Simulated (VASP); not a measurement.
# CuO (C2/c) in VASP: single point with PBE+U

Aim: the single point of CuO with PBE+U.

Program: VASP 6.6.1. These are calculated values, not measurements. Logs are shortened: lines on timing, memory, paths and dates and some standing lists are left out, and cuts for length are marked.

## (1) The cell of the first run

Symmetry: C2/c, No. 15, monoclinic system. Conventional cell: a = 4.415 Å, b = 3.774 Å, c = 5.204 Å, α = 90.00°, β = 91.52°, γ = 90.00°. Within 2.6 Å of Cu (site symmetry -1) lie 4 O at 1.95 Å. Within 2.7 Å of O (site symmetry 2) lie 4 Cu at 1.95 Å and 2 O at 2.60 Å.

## (2) Single point, PBE+U, collinear spin, ferromagnetic start (10.83 Å³/atom)

File INCAR:

```
PREC = Accurate
ENCUT = 600
EDIFF = 1E-6
ISMEAR = 0
SIGMA = 0.05
LREAL = False
LASPH = True
NELM = 200
ALGO = Normal
ISIF = 2
LWAVE = False
LCHARG = True
ISPIN = 2
MAGMOM = 0.64 0.64 0.35 0.35
LORBIT = 11
LMAXMIX = 4
LDAU = True
LDAUTYPE = 2
LDAUL = 2 -1
LDAUU = 4 0
LDAUJ = 0 0
LDAUPRINT = 1
GGA = PE
LELF = True
LVHAR = True
NBANDS = 29
GGA_COMPAT = False
```

File KPOINTS:

```
regular mesh
0
Gamma
  8 8 4
```

File POSCAR:

```
CuO
1.0
    2.2028000040     -1.8867699435      0.1456894680
    2.2028000040      1.8867699435      0.1456894680
   -0.4808697411      0.0000000000      5.1815840758
Cu O
2 2
Direct
    0.0000000000      0.5000000000      0.0000000000
    0.5000000000      0.0000000000      0.5000000000
    0.5100042419      0.4899957581      0.2500000000
    0.4899957581      0.5100042419      0.7500000000
```

Potentials or basis: VASP PAW PBE potentials, release 64 (Cu, O).

Launch:

```
$ cat potpaw_PBE.64/Cu/POTCAR potpaw_PBE.64/O/POTCAR > POTCAR
$ mpirun -np 1 vasp_std > vasp.out
```

OUTCAR:

```text
PREC = Accurate
   ENCUT = 600
   EDIFF = 1E-6
   ISMEAR = 0
   LREAL = False
   LASPH = True
   NELM = 200
   ISIF = 2
   ISPIN = 2
   LORBIT = 11
   GGA = PE

 ion  position               nearest neighbor table
   1  0.000  0.500  0.000-   3 1.95   4 1.95   4 1.95   3 1.95
   2  0.500  0.000  0.500-   4 1.95   3 1.95   4 1.95   3 1.95
   3  0.510  0.490  0.250-   2 1.95   1 1.95   2 1.95   1 1.95
   4  0.490  0.510  0.750-   1 1.95   2 1.95   2 1.95   1 1.95

  LATTYP: Found a base centered monoclinic cell.
 ALAT       =     4.4152251488
 B/A-ratio  =     0.8546653364
 C/A-ratio  =     1.1786147452
 COS(beta)  =    -0.0264933346

  Lattice vectors:

 A1 = (   2.2028000040,  -1.8867699435,   0.1456894680)
 A2 = (   2.2028000040,   1.8867699435,   0.1456894680)
 A3 = (  -0.4808697411,   0.0000000000,   5.1815840758)

Analysis of symmetry for initial positions (statically):
=====================================================================
 Subroutine PRICEL returns:
 Original cell was already a primitive cell.

 Routine SETGRP: Setting up the symmetry group for a
 base centered monoclinic supercell.

 Subroutine GETGRP returns: Found  4 space group operations
 (whereof  2 operations were pure point group operations)
 out of a pool of  4 trial point group operations.

The static configuration has the point symmetry S_2 .
 The point group associated with its full space group is C_2h.

Analysis of symmetry for dynamics (positions and initial velocities):
=====================================================================
 Subroutine PRICEL returns:
 Original cell was already a primitive cell.

 Routine SETGRP: Setting up the symmetry group for a
 base centered monoclinic supercell.

 Subroutine GETGRP returns: Found  4 space group operations
 (whereof  2 operations were pure point group operations)
 out of a pool of  4 trial point group operations.

The dynamic configuration has the point symmetry S_2 .
 The point group associated with its full space group is C_2h.

Analysis of structural, dynamic, and magnetic symmetry:
=====================================================================
 Subroutine PRICEL returns:
 Original cell was already a primitive cell.

 Routine SETGRP: Setting up the symmetry group for a
 base centered monoclinic supercell.

 Subroutine GETGRP returns: Found  4 space group operations
 (whereof  2 operations were pure point group operations)
 out of a pool of  4 trial point group operations.

The overall configuration has the point symmetry S_2 .
 The point group associated with its full space group is C_2h.

 Subroutine INISYM returns: Found  4 space group operations
 (whereof  2 operations are pure point group operations),
 and found     1 'primitive' translations

----------------------------------------------------------------------------------------

                                     Primitive cell

  volume of cell :      43.3355

  direct lattice vectors                    reciprocal lattice vectors
     2.202800004 -1.886769944  0.145689468     0.225599139 -0.265003161  0.020936416
     2.202800004  1.886769944  0.145689468     0.225599139  0.265003161  0.020936416
    -0.480869741  0.000000000  5.181584076    -0.012686243  0.000000000  0.191813846

  length of vectors
     2.904040995  2.904040995  5.203849464     0.348654529  0.348654529  0.192232911

  position of ions in fractional coordinates (direct lattice)
     1.000000000  0.500000000  1.000000000
     0.500000000  1.000000000  0.500000000
     0.510004242  0.489995758  0.250000000
     0.489995758  0.510004242  0.750000000

  ion indices of the primitive-cell ions
   primitive index   ion index
                 1           1
                 2           2
                 3           3
                 4           4

----------------------------------------------------------------------------------------

[... 88 lines left out ...]
     AMIX     =   0.40;   BMIX     =  1.00
     AMIX_MAG =   1.60;   BMIX_MAG =  1.00
  volume/ion in A,a.u.               =      10.83        73.11
  Fermi-wavevector in a.u.,A,eV,Ry     =   1.509917  2.853330 31.019239  2.279850
  Thomas-Fermi vector in A             =   2.620176
   LORBIT       =     11    0 simple, 1 ext, 2 COOP (PROOUT), +10 PAW based schemes
 LDA+U is selected, type is set to LDAUTYPE =  2
   angular momentum for each species LDAUL =     2   -1
   U (eV)           for each species LDAUU =   4.0  0.0
   J (eV)           for each species LDAUJ =   0.0  0.0
   GGA     = PE    functional components
   LHFCALC =     F    Hartree Fock is set to
   AEXX    =    0.0000 exact exchange contribution
   IVDW    =     0    specifies the selected vdW correction
   LEPSILON=     F    determine dielectric tensor
   LRPA    =     F    only Hartree local field effects (RPA)
 spin polarized calculation
 Gauss-broadening in eV      SIGMA  =   0.05
  energy-cutoff  :      600.00
  volume of cell :       43.34
 maximum number of plane-waves:      1468
   NGX = 11   NGY = 11   NGZ = 21

atom =   1  type =  1  l = 2

 onsite density matrix

spin component  1

  0.9557 -0.0032  0.0124 -0.0006  0.0012
 -0.0032  0.9945 -0.0020 -0.0259  0.0032
  0.0124 -0.0020  0.9733  0.0036 -0.0015
 -0.0006 -0.0259  0.0036  1.0024 -0.0032
  0.0012  0.0032 -0.0015 -0.0032  0.9736

spin component  2

  0.9479  0.0091  0.0130 -0.0157  0.0026
  0.0091  0.7446  0.0322  0.2651 -0.0318
  0.0130  0.0322  0.9630 -0.0372  0.0033
 -0.0157  0.2651 -0.0372  0.6474  0.0385
  0.0026 -0.0318  0.0033  0.0385  0.9595

 occupancies and eigenvectors

  o =  0.4169  v =  0.0000  0.0000  0.0000  0.0000  0.0000 -0.0317  0.6345 -0.0891 -0.7616  0.0919      0.0000  0.0000  0.0000  0.0000  0.0000  0.0000  0.0000  0.0000  0.0000  0.0000
  o =  0.9401  v =  0.0000  0.0000  0.0000  0.0000  0.0000  0.8712  0.0887 -0.4713  0.0853 -0.0618      0.0000  0.0000  0.0000  0.0000  0.0000  0.0000  0.0000  0.0000  0.0000  0.0000
  o =  0.9489  v =  0.8797  0.0922 -0.4538  0.0803 -0.0723  0.0000  0.0000  0.0000  0.0000  0.0000      0.0000  0.0000  0.0000  0.0000  0.0000  0.0000  0.0000  0.0000  0.0000  0.0000
  o =  0.9642  v =  0.0000  0.0000  0.0000  0.0000  0.0000  0.0812 -0.0480  0.0242  0.0735  0.9925      0.0000  0.0000  0.0000  0.0000  0.0000  0.0000  0.0000  0.0000  0.0000  0.0000
  o =  0.9659  v =  0.0000  0.0000  0.0000  0.0000  0.0000  0.0742 -0.7663 -0.1213 -0.6266  0.0062      0.0000  0.0000  0.0000  0.0000  0.0000  0.0000  0.0000  0.0000  0.0000  0.0000
  o =  0.9726  v =  0.0828 -0.7558 -0.1232 -0.6261  0.1216  0.0000  0.0000  0.0000  0.0000  0.0000      0.0000  0.0000  0.0000  0.0000  0.0000  0.0000  0.0000  0.0000  0.0000  0.0000
  o =  0.9733  v =  0.0863  0.0422  0.0442  0.1428  0.9841  0.0000  0.0000  0.0000  0.0000  0.0000      0.0000  0.0000  0.0000  0.0000  0.0000  0.0000  0.0000  0.0000  0.0000  0.0000
  o =  0.9754  v =  0.0000  0.0000  0.0000  0.0000  0.0000  0.4775  0.0075  0.8687 -0.1213 -0.0509      0.0000  0.0000  0.0000  0.0000  0.0000  0.0000  0.0000  0.0000  0.0000  0.0000
  o =  0.9794  v =  0.4587  0.0049  0.8769 -0.1297 -0.0610  0.0000  0.0000  0.0000  0.0000  0.0000      0.0000  0.0000  0.0000  0.0000  0.0000  0.0000  0.0000  0.0000  0.0000  0.0000
  o =  1.0255  v = -0.0377  0.6469 -0.0888 -0.7513  0.0886  0.0000  0.0000  0.0000  0.0000  0.0000      0.0000  0.0000  0.0000  0.0000  0.0000  0.0000  0.0000  0.0000  0.0000  0.0000

atom =   2  type =  1  l = 2

 onsite density matrix

spin component  1

  0.9557 -0.0032 -0.0124  0.0006 -0.0012
 -0.0032  0.9945  0.0020  0.0259 -0.0032
 -0.0124  0.0020  0.9733  0.0036 -0.0015
  0.0006  0.0259  0.0036  1.0024 -0.0032
 -0.0012 -0.0032 -0.0015 -0.0032  0.9736

spin component  2

  0.9479  0.0091 -0.0130  0.0157 -0.0026
  0.0091  0.7446 -0.0322 -0.2651  0.0318
 -0.0130 -0.0322  0.9630 -0.0372  0.0033
  0.0157 -0.2651 -0.0372  0.6474  0.0385
 -0.0026  0.0318  0.0033  0.0385  0.9595

 occupancies and eigenvectors

  o =  0.4169  v =  0.0000  0.0000  0.0000  0.0000  0.0000  0.0317 -0.6345 -0.0891 -0.7616  0.0919      0.0000  0.0000  0.0000  0.0000  0.0000  0.0000  0.0000  0.0000  0.0000  0.0000
  o =  0.9401  v =  0.0000  0.0000  0.0000  0.0000  0.0000  0.8712  0.0887  0.4713 -0.0853  0.0618      0.0000  0.0000  0.0000  0.0000  0.0000  0.0000  0.0000  0.0000  0.0000  0.0000
  o =  0.9489  v =  0.8797  0.0922  0.4538 -0.0803  0.0723  0.0000  0.0000  0.0000  0.0000  0.0000      0.0000  0.0000  0.0000  0.0000  0.0000  0.0000  0.0000  0.0000  0.0000  0.0000
  o =  0.9642  v =  0.0000  0.0000  0.0000  0.0000  0.0000 -0.0812  0.0480  0.0242  0.0735  0.9925      0.0000  0.0000  0.0000  0.0000  0.0000  0.0000  0.0000  0.0000  0.0000  0.0000
  o =  0.9659  v =  0.0000  0.0000  0.0000  0.0000  0.0000 -0.0742  0.7663 -0.1213 -0.6266  0.0062      0.0000  0.0000  0.0000  0.0000  0.0000  0.0000  0.0000  0.0000  0.0000  0.0000
  o =  0.9726  v = -0.0828  0.7558 -0.1232 -0.6261  0.1216  0.0000  0.0000  0.0000  0.0000  0.0000      0.0000  0.0000  0.0000  0.0000  0.0000  0.0000  0.0000  0.0000  0.0000  0.0000
  o =  0.9733  v = -0.0863 -0.0422  0.0442  0.1428  0.9841  0.0000  0.0000  0.0000  0.0000  0.0000      0.0000  0.0000  0.0000  0.0000  0.0000  0.0000  0.0000  0.0000  0.0000  0.0000
  o =  0.9754  v =  0.0000  0.0000  0.0000  0.0000  0.0000  0.4775  0.0075 -0.8687  0.1213  0.0509      0.0000  0.0000  0.0000  0.0000  0.0000  0.0000  0.0000  0.0000  0.0000  0.0000
  o =  0.9794  v =  0.4587  0.0049 -0.8769  0.1297  0.0610  0.0000  0.0000  0.0000  0.0000  0.0000      0.0000  0.0000  0.0000  0.0000  0.0000  0.0000  0.0000  0.0000  0.0000  0.0000
  o =  1.0255  v =  0.0377 -0.6469 -0.0888 -0.7513  0.0886  0.0000  0.0000  0.0000  0.0000  0.0000      0.0000  0.0000  0.0000  0.0000  0.0000  0.0000  0.0000  0.0000  0.0000  0.0000

 number of electron      33.9999985 magnetization       1.9535665

 Free energy of the ion-electron system (eV)
  ---------------------------------------------------
  ext. energy  EPLUGINS =         0.00000000
  ---------------------------------------------------
  free energy    TOTEN  =       -17.23443724 eV

  energy without entropy =      -17.23402347  energy(sigma->0) =      -17.23423035

 E-fermi :   4.8557     XC(G=0): -11.4030

 val. band max:        4.8465524808   @ k =  -0.3750   0.3750   0.0000
 cond. band min:       4.8630915890   @ k =  -0.3750   0.3750   0.0000
 fundamental gap:      0.0165391082
 Fermi energy:         4.8556885675

 spin component 1

 k-point     1 :       0.0000    0.0000    0.0000
  band No.  band energies     occupation
      1     -14.7247      1.00000
      2     -13.4311      1.00000
      3      -3.4718      1.00000
      4      -2.2383      1.00000
      5      -1.9699      1.00000
      6      -0.2874      1.00000
[... 1529 lines left out ...]
     28      22.9715      0.00000
     29      25.5015      0.00000

 [... further k-points ...]

------------------------ aborting loop because EDIFF is reached ----------------------------------------

  FORCE on cell =-STRESS in cart. coord.  units (eV):
  Direction    XX          YY          ZZ          XY          YZ          ZX
  --------------------------------------------------------------------------------------
  -------------------------------------------------------------------------------------
  Total        0.4577524      0.6661472      0.3767300      0.0000000      0.0000000      0.0661838
  in kB       16.9237707     24.6284304     13.9282568      0.0000000      0.0000000      2.4469111
  external PRESSURE =      18.4934860 kB  Pullay stress =       0.0000000 kB

 VOLUME and BASIS-vectors are now :
 -----------------------------------------------------------------------------
  energy-cutoff  :      600.00
  volume of cell :       43.34
      direct lattice vectors                 reciprocal lattice vectors
     2.202800004 -1.886769944  0.145689468     0.225599139 -0.265003161  0.020936416
     2.202800004  1.886769944  0.145689468     0.225599139  0.265003161  0.020936416
    -0.480869741  0.000000000  5.181584076    -0.012686243  0.000000000  0.191813846

 POSITION                                       TOTAL-FORCE (eV/Angst)
 -----------------------------------------------------------------------------------
      1.10140      0.94338      0.07284         0.000000      0.000000     -0.000000
      0.86097     -0.94338      2.66364         0.000000      0.000000     -0.000000
      2.08258     -0.03775      1.44109        -0.000000      0.002395      0.000000
      1.84215      0.03775      4.03188         0.000000     -0.002395      0.000000
 -----------------------------------------------------------------------------------
    total drift:                                0.000000      0.000000     -0.000000

  FREE ENERGIE OF THE ION-ELECTRON SYSTEM (eV)
  ---------------------------------------------------
  free  energy   TOTEN  =       -17.2344372411 eV

  energy  without entropy=      -17.2340234661  energy(sigma->0) =      -17.23423035

 total charge

# of ion       s       p       d       tot
------------------------------------------
    1        0.388   0.391   9.141   9.921
    2        0.388   0.391   9.141   9.921
    3        1.554   3.436   0.000   4.990
    4        1.554   3.436   0.000   4.990
--------------------------------------------------
tot          3.884   7.655  18.283  29.821

 magnetization (x)

# of ion       s       p       d       tot
------------------------------------------
    1       -0.006   0.002   0.638   0.634
    2       -0.006   0.002   0.638   0.634
    3        0.020   0.283   0.000   0.303
    4        0.020   0.283   0.000   0.303
--------------------------------------------------
tot          0.029   0.569   1.275   1.873
```

Wall time 6.1 min (1 thread of Oxide Virtual Turin-like, shared host); peak memory 0.26 GiB.

What came out:

```
Free energy                                           : -17.2344 eV
Pressure                                              : 1.8 GPa
Net moment                                            : 1.95 μB per cell
Site moments                                          : Cu +0.63; O +0.30 μB
Valence electrons inside the program's atomic spheres : Cu 9.92; O 4.99
```

Forces on the atoms (eV/Å):
```
Cu   0.000  0.000  0.000
Cu   0.000  0.000  0.000
O    0.000  0.002  0.000
O    0.000 -0.002  0.000
```

Eigenvalues of the final occupation matrices:
```
    site  spin  trace               eigenvalues
site 1 d     1   4.90  0.95 0.97 0.97 0.98 1.03
site 1 d     2   4.26  0.42 0.94 0.96 0.97 0.98
site 2 d     1   4.90  0.95 0.97 0.97 0.98 1.03
site 2 d     2   4.26  0.42 0.94 0.96 0.97 0.98
```

The state reached can hang on the start; a lower one may exist.
